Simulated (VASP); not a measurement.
A run of VASP 6.6.1:

Contents of INCAR:

```
  PREC = Accurate
  ENCUT = 500
  EDIFF = 1E-7
  ISMEAR = -1
  SIGMA = 0.05
  LREAL = F
  LASPH = T
  NELM = 120
  ALGO = Normal
  ISIF = 3
  LWAVE = F
  LCHARG = F
  GGA = PS
  IBRION = 2
  NSW = 50
  EDIFFG = -0.02
  PSTRESS = 600.0
  GGA_COMPAT = F
  NELMIN = 4
```

File KPOINTS:

```
regular mesh
0
Gamma
  9 9 9
```

Contents of POSCAR:

```
Au
1.0
    0.0000000000      2.0350000000      2.0350000000
    2.0350000000      0.0000000000      2.0350000000
    2.0350000000      2.0350000000      0.0000000000
Au
1
Direct
    0.0000000000      0.0000000000      0.0000000000
```

Potentials or basis: VASP PAW PBE potentials, release 64 (Au).

Launch:

```sh
$ cat potpaw_PBE.64/Au/POTCAR > POTCAR
$ mpirun -np 1 vasp_std > vasp.out
```

Hardware: 1 thread of Intel Xeon 8259CL, on a shared host.

Task: Estimate the wall time of this run.

Result: Wall time 71 s on 1 thread of Intel Xeon 8259CL, on a shared host, peak memory 0.18 GiB. Counts: scf iterations 71, k points 35, ion steps 9.
